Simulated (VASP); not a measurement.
**KI: single point with LDA**

Crystal: KI.

```xyz
2
Lattice="0.0000 3.4115 3.4115 3.4115 0.0000 3.4115 3.4115 3.4115 0.0000" Properties=species:S:1:pos:R:3 pbc="T T T"
K     0.0000    0.0000    0.0000
I     3.4115    3.4115    3.4115
```

```
Program             : VASP 6.6.1
Task                : single point
Functional          : LDA
Potentials or basis : VASP PAW LDA potentials, release 64 (K_sv, I)
Cutoff              : 500 eV
k mesh              : 10 × 10 × 10
Occupations         : fermi-dirac, width 0.08 eV
Spin                : no spin polarisation
```

```
Pressure               : 0.0 GPa
Band gap on the k mesh : 3.87 eV
```

Levels at points of the mesh, in eV from the valence-band top:
```
           k point  band 4  band 5  band 6  band 7  band 8  band 9  band 10  band 11  band 12  band 13
(0.00, 0.00, 0.00)  -11.72  -10.75    0.00    0.00    0.00    3.87     6.22     6.22     6.22     7.05
(0.50, 0.00, 0.00)  -11.73  -10.25   -1.65   -0.46   -0.46    5.36     7.72     8.18     8.18     8.63
(0.50, 0.50, 0.00)  -11.76  -10.55   -1.21   -0.44   -0.44    4.49     5.73     8.04     8.85     9.04
```

It took 56 s on 1 thread of Intel Xeon 8481C, with other jobs on the host, peak memory 0.2 GiB.

Caveat: spin-orbit coupling is left out, which moves the levels of the heavy elements. A k mesh can miss the band edges.
